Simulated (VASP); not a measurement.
# ReSb (Pm-3m) in VASP: single point with PBEsol

Aim: the single point of ReSb with PBEsol.

Program: VASP 6.6.1. These are calculated values, not measurements. Logs are shortened: lines on timing, memory, paths and dates and some standing lists are left out, and cuts for length are marked.

### Step 1. The cell of the first run

Symmetry: Pm-3m, No. 221, cubic system. The conventional cell has a = 3.437 Å, b = 3.437 Å, c = 3.437 Å, α = 90.00°, β = 90.00°, γ = 90.00°. Within 3.9 Å of Re (site symmetry m-3m) lie 8 Sb at 2.98 Å and 6 Re at 3.44 Å. Within 3.9 Å of Sb (site symmetry m-3m) lie 8 Re at 2.98 Å and 6 Sb at 3.44 Å.

### Step 2. Single point, PBEsol

POSCAR

```
ReSb
1.0
    3.4369060000      0.0000000000      0.0000000000
    0.0000000000      3.4369060000      0.0000000000
    0.0000000000      0.0000000000      3.4369060000
Re Sb
1 1
Direct
    0.5000000000      0.5000000000      0.5000000000
    0.0000000000      0.0000000000      0.0000000000
```

INCAR.step1

```
ALGO = Normal
EDIFF = 1E-6
ENCUT = 520
GGA = PS
GGA_COMPAT = F
ISIF = 2
ISMEAR = -1
LASPH = T
LCHARG = T
LMAXMIX = 4
LORBIT = 11
LREAL = F
LWAVE = F
NBANDS = 13
NEDOS = 2001
NELM = 120
PREC = Accurate
SIGMA = 0.0276
```

KPOINTS.step1

```
k-points
0
Gamma
  10 10 10
```

INCAR.step2

```
ALGO = Normal
EDIFF = 1E-6
ENCUT = 520
GGA = PS
GGA_COMPAT = F
ICHARG = 11
ISIF = 2
ISMEAR = -5
LASPH = T
LCHARG = F
LMAXMIX = 4
LORBIT = 11
LREAL = F
LWAVE = F
NBANDS = 13
NEDOS = 1001
NELM = 120
PREC = Accurate
SIGMA = 0.0276
```

KPOINTS.step2

```
k-points
0
Gamma
  15 15 15
```

Potentials or basis: VASP PAW PBE potentials, release 64 (Re, Sb).

Run with:

```
cat potpaw_PBE.64/Re/POTCAR potpaw_PBE.64/Sb/POTCAR > POTCAR
cp INCAR.step1 INCAR
cp KPOINTS.step1 KPOINTS
mpirun -np 1 vasp_std > vasp.out
cp INCAR.step2 INCAR
cp KPOINTS.step2 KPOINTS
mpirun -np 1 vasp_std > vasp.out
```

OUTCAR:

```text
EDIFF = 1E-6
   ENCUT = 520
   GGA = PS
   ICHARG = 11
   ISIF = 2
   ISMEAR = -5
   LASPH = T
   LORBIT = 11
   LREAL = F
   NELM = 120
   PREC = Accurate

 ion  position               nearest neighbor table
   1  0.500  0.500  0.500-   2 2.98   2 2.98   2 2.98   2 2.98   2 2.98   2 2.98   2 2.98   2 2.98

   2  0.000  0.000  0.000-   1 2.98   1 2.98   1 2.98   1 2.98   1 2.98   1 2.98   1 2.98   1 2.98

  LATTYP: Found a simple cubic cell.
 ALAT       =     3.4369060000

  Lattice vectors:

 A1 = (   3.4369060000,   0.0000000000,   0.0000000000)
 A2 = (   0.0000000000,   3.4369060000,   0.0000000000)
 A3 = (   0.0000000000,   0.0000000000,   3.4369060000)

Analysis of symmetry for initial positions (statically):
=====================================================================
 Subroutine PRICEL returns:
 Original cell was already a primitive cell.

 Routine SETGRP: Setting up the symmetry group for a
 simple cubic supercell.

 Subroutine GETGRP returns: Found 48 space group operations
 (whereof 48 operations were pure point group operations)
 out of a pool of 48 trial point group operations.

The static configuration has the point symmetry O_h .

Analysis of symmetry for dynamics (positions and initial velocities):
=====================================================================
 Subroutine PRICEL returns:
 Original cell was already a primitive cell.

 Routine SETGRP: Setting up the symmetry group for a
 simple cubic supercell.

 Subroutine GETGRP returns: Found 48 space group operations
 (whereof 48 operations were pure point group operations)
 out of a pool of 48 trial point group operations.

The dynamic configuration has the point symmetry O_h .

 Subroutine INISYM returns: Found 48 space group operations
 (whereof 48 operations are pure point group operations),
 and found     1 'primitive' translations

----------------------------------------------------------------------------------------

                                     Primitive cell

  volume of cell :      40.5978

  direct lattice vectors                    reciprocal lattice vectors
     3.436906000  0.000000000  0.000000000     0.290959369  0.000000000  0.000000000
     0.000000000  3.436906000  0.000000000     0.000000000  0.290959369  0.000000000
     0.000000000  0.000000000  3.436906000     0.000000000  0.000000000  0.290959369

  length of vectors
     3.436906000  3.436906000  3.436906000     0.290959369  0.290959369  0.290959369

  position of ions in fractional coordinates (direct lattice)
     0.500000000  0.500000000  0.500000000
     0.000000000  0.000000000  0.000000000

  ion indices of the primitive-cell ions
   primitive index   ion index
                 1           1
                 2           2

----------------------------------------------------------------------------------------

 KPOINTS: k-points

Automatic generation of k-mesh.
 Grid dimensions read from file:
 generate k-points for:   15   15   15

 Generating k-lattice:

  Cartesian coordinates                     Fractional coordinates (reciprocal lattice)
     0.019397291  0.000000000  0.000000000     0.066666667  0.000000000  0.000000000
     0.000000000  0.019397291  0.000000000     0.000000000  0.066666667  0.000000000
     0.000000000  0.000000000  0.019397291     0.000000000  0.000000000  0.066666667

  Length of vectors
     0.019397291  0.019397291  0.019397291

  Shift w.r.t. Gamma in fractional coordinates (k-lattice)
     0.000000000  0.000000000  0.000000000

 TETIRR: Found   1667 inequivalent tetrahedra from    20250

 Subroutine IBZKPT returns following result:
 ===========================================

 Found    120 irreducible k-points:

 Following reciprocal coordinates:
            Coordinates               Weight
  0.000000  0.000000  0.000000      1.000000
  0.066667  0.000000  0.000000      6.000000
  0.133333  0.000000  0.000000      6.000000
  0.200000  0.000000  0.000000      6.000000
  0.266667  0.000000  0.000000      6.000000
  0.333333  0.000000  0.000000      6.000000
[... 16 lines left out ...]
  0.266667  0.200000  0.000000     24.000000
  0.333333  0.200000  0.000000     24.000000
 [... further k-points ...]
   k-points           NKPTS =    120   k-points in BZ     NKDIM =    120   number of bands    NBANDS=     13
   number of dos      NEDOS =   1001   number of ions     NIONS =      2
   total plane-waves  NPLWV =  21952
   dimension x,y,z NGX =    28 NGY =   28 NGZ =   28
   dimension x,y,z NGXF=    56 NGYF=   56 NGZF=   56
   ions per type =               1   1
   NGX,Y,Z   is equivalent  to a cutoff of  13.54, 13.54, 13.54 a.u.
   NGXF,Y,Z  is equivalent  to a cutoff of  27.09, 27.09, 27.09 a.u.
 SYSTEM =  unknown system
   PREC   = accura    normal or accurate (medium, high low for compatibility)
   ISTART =      0    job   : 0-new  1-cont  2-samecut
   ICHARG =     11    charge: 1-file 2-atom 10-const
   ISPIN  =      1    spin polarized calculation?
   LNONCOLLINEAR =      F non collinear calculations
   LSORBIT =      F    spin-orbit coupling
   LASPH  =      T    aspherical Exc in radial PAW
   ENCUT  =  520.0 eV  38.22 Ry    6.18 a.u.   6.39  6.39  6.39*2*pi/ulx,y,z
   NELM   =    120;   NELMIN=  2; NELMDL=  0     # of ELM steps
   EDIFF  = 0.1E-05   stopping-criterion for ELM
   LREAL  =      F    real-space projection
   EDIFFG = 0.1E-04   stopping-criterion for IOM
   NSW    =      0    number of steps for IOM
   IBRION =     -1    ionic relax: 0-MD 1-quasi-New 2-CG
   NFREE  =      0    steps in history (QN), initial steepest desc. (CG)
   ISIF   =      2    stress and relaxation
   ISYM   =      2    0-nonsym 1-usesym 2-fastsym
   POTIM  = 0.5000    time-step for ionic-motion
   TEBEG  =    0.0;   TEEND  =   0.0 temperature during run
   PSTRESS=    0.0 pullay stress
   NELECT =      12.0000    total number of electrons
   NUPDOWN=      -1.0000    fix difference up-down
   EMIN   =  10.00;   EMAX   =-10.00  energy-range for DOS
   EFERMI =   0.00;   METHOD = LEGACY
   ISMEAR =    -5;   SIGMA  =   0.03  broadening in eV -4-tet -1-fermi 0-gaus
   EFERMI_NEDOS =   21; number of points for ismear=-14 and -15
   IALGO  =     38    algorithm
   IMIX   =      4    mixing-type and parameters
     AMIX     =   0.40;   BMIX     =  1.00
     AMIX_MAG =   1.60;   BMIX_MAG =  1.00
  volume/ion in A,a.u.               =      20.30       136.98
  Fermi-wavevector in a.u.,A,eV,Ry     =   1.090522  2.060787 16.180556  1.189237
  Thomas-Fermi vector in A             =   2.226748
   LORBIT       =     11    0 simple, 1 ext, 2 COOP (PROOUT), +10 PAW based schemes
   GGA     = PS    functional components
   LHFCALC =     F    Hartree Fock is set to
   AEXX    =    0.0000 exact exchange contribution
   IVDW    =     0    specifies the selected vdW correction
   LEPSILON=     F    determine dielectric tensor
   LRPA    =     F    only Hartree local field effects (RPA)
 non-spin polarized calculation
 Fermi weights with tetrahedron method with Bloechl corrections
  energy-cutoff  :      520.00
  volume of cell :       40.60
 maximum number of plane-waves:      1112
 NGX is ok and might be reduce to    28

 number of electron      12.0000001 magnetization

 Free energy of the ion-electron system (eV)
  ---------------------------------------------------
  ext. energy  EPLUGINS =         0.00000000
  ---------------------------------------------------
  free energy    TOTEN  =       -16.23780932 eV

  energy without entropy =      -16.23780932  energy(sigma->0) =      -16.23780932

 E-fermi :   8.3682     XC(G=0): -11.8405

 val. band max:        8.4760558578   @ k =   0.0000   0.0000   0.0000
 cond. band min:       8.3620141956   @ k =   0.4000   0.2667   0.2667
 fundamental gap:     -0.1140416622
 Fermi energy:         8.3681916944

 k-point     1 :       0.0000    0.0000    0.0000
  band No.  band energies     occupation
      1      -4.2288      2.00000
      2       5.5412      2.00000
      3       5.5412      2.00000
      4       8.4761      1.89756
      5       8.4761      1.81610
      6       8.4761      0.14506
      7       8.9959      0.00000
      8       8.9959      0.00000
      9       8.9959      0.00000
     10      11.6447      0.00000
     11      17.1796      0.00000
     12      17.1796      0.00000
     13      22.0045      0.00000

 k-point     2 :       0.0667    0.0000    0.0000
  band No.  band energies     occupation
      1      -4.1684      2.00000
      2       5.4661      2.00000
      3       5.5594      2.00000
      4       8.0722      1.99746
      5       8.0722      2.00216
      6       8.4789      0.32233
      7       8.6078      0.00000
      8       9.4583      0.00000
      9       9.4583      0.00000
     10      12.1059      0.00000
     11      17.0081      0.00000
     12      17.3549      0.00000
     13      21.9817      0.00000

 k-point     3 :       0.1333    0.0000    0.0000
  band No.  band energies     occupation
      1      -3.9889      2.00000
      2       5.1324      2.00000
      3       5.6118      2.00000
      4       7.5496      2.00000
      5       7.5496      2.00000
      6       8.0751      2.30419
      7       8.4870      0.00000
      8      10.1587      0.00000
      9      10.1587      0.00000
     10      12.9242      0.00000
     11      16.5721      0.00000
     12      17.9159      0.00000
     13      21.4948      0.00000

 k-point     4 :       0.2000    0.0000    0.0000
  band No.  band energies     occupation
      1      -3.6958      2.00000
      2       4.4112      2.00000
      3       5.6917      2.00000
      4       7.0853      2.00000
      5       7.0853      2.00000
      6       7.9582      2.01116
      7       8.4990      0.00000
      8      10.9237      0.00000
      9      10.9237      0.00000
     10      13.6062      0.00000
     11      16.0182      0.00000
     12      18.8857      0.00000
     13      20.4605      0.00000

 k-point     5 :       0.2667    0.0000    0.0000
  band No.  band energies     occupation
      1      -3.3004      2.00000
      2       3.4516      2.00000
      3       5.7875      2.00000
      4       6.6995      2.00000
      5       6.6995      2.00000
      6       8.2247      2.16022
      7       8.5130      0.00000
      8      11.7372      0.00000
      9      11.7372      0.00000
     10      14.0618      0.00000
     11      15.4635      0.00000
     12      19.3264      0.00000
     13      19.3437      0.00000
[... 257 lines left out ...]
 k-point    22 :       0.2000    0.2000    0.0000
  band No.  band energies     occupation
      1      -3.2031      2.00000
      2       4.4122      2.00000
      3       4.9340      2.00000
      4       6.4697      2.00000
      5       6.9747      2.00000
      6       8.0773      2.00000
      7       9.1643      0.00000
      8       9.2916      0.00000
      9      11.8596      0.00000
     10      14.9128      0.00000
     11      17.4450      0.00000
     12      17.8930      0.00000
     13      18.7170      0.00000

 k-point    23 :       0.2667    0.2000    0.0000
  band No.  band energies     occupation
      1      -2.8436      2.00000
      2       3.6941      2.00000
      3       4.9897      2.00000
      4       6.4818      2.00000
      5       6.8327      2.00000
      6       8.0184      2.00000
      7       8.9752      0.00000
      8       9.7251      0.00000
      9      12.3396      0.00000
     10      14.6390      0.00000
     11      16.7391      0.00000
     12      18.0372      0.00000
     13      18.9806      0.00000

 k-point    24 :       0.3333    0.2000    0.0000
  band No.  band energies     occupation
      1      -2.4223      2.00000
      2       2.8594      2.00000
      3       5.1536      2.00000
      4       6.4323      2.00000
      5       6.6701      2.00000
      6       8.0320      2.00000
      7       9.0514      0.00000
      8      10.2143      0.00000
      9      12.7970      0.00000
     10      14.0317      0.00000
     11      16.0531      0.00000
     12      18.1271      0.00000
     13      18.3053      0.00000

 [... further k-points ...]

------------------------ aborting loop because EDIFF is reached ----------------------------------------

  FORCE on cell =-STRESS in cart. coord.  units (eV):
  Direction    XX          YY          ZZ          XY          YZ          ZX
  --------------------------------------------------------------------------------------
  -------------------------------------------------------------------------------------
  Total       -6.2040239     -6.2040239     -6.2040239     -0.0000000     -0.0000000     -0.0000000
  in kB     -244.8392735   -244.8392735   -244.8392735     -0.0000000     -0.0000000     -0.0000000
  external PRESSURE =    -244.8392735 kB  Pullay stress =       0.0000000 kB

 VOLUME and BASIS-vectors are now :
 -----------------------------------------------------------------------------
  energy-cutoff  :      520.00
  volume of cell :       40.60
      direct lattice vectors                 reciprocal lattice vectors
     3.436906000  0.000000000  0.000000000     0.290959369  0.000000000  0.000000000
     0.000000000  3.436906000  0.000000000     0.000000000  0.290959369  0.000000000
     0.000000000  0.000000000  3.436906000     0.000000000  0.000000000  0.290959369

 POSITION                                       TOTAL-FORCE (eV/Angst)
 -----------------------------------------------------------------------------------
      1.71845      1.71845      1.71845         0.000000      0.000000      0.000000
      0.00000      0.00000      0.00000         0.000000      0.000000      0.000000
 -----------------------------------------------------------------------------------
    total drift:                                0.000000      0.000000      0.000000

  FREE ENERGIE OF THE ION-ELECTRON SYSTEM (eV)
  ---------------------------------------------------
  free  energy   TOTEN  =       -16.2378093182 eV

  energy  without entropy=      -16.2378093182  energy(sigma->0) =      -16.23780932

 total charge

# of ion       s       p       d       tot
------------------------------------------
    1        0.423   0.323   4.783   5.529
    2        1.116   1.133   0.093   2.343
--------------------------------------------------
tot          1.539   1.456   4.877   7.872
```

Run time: 50 s. Hardware: 1 thread of Intel Xeon (Emerald Rapids), shared host; peak memory 0.21 GiB.

What came out:

- Valence electrons inside the program's atomic spheres: Re 5.53; Sb 2.34

Levels at points of the mesh, in eV from the Fermi level:
```tsv
k point	band 3	band 4	band 5	band 6	band 7	band 8	band 9	band 10
(0.00, 0.00, 0.00)	-2.83	0.11	0.11	0.11	0.63	0.63	0.63	3.28
```

Caveat: the PAW data sets were made with another functional, which shifts forces and pressure a little; spin-orbit coupling is left out, which moves the levels of the heavy elements.
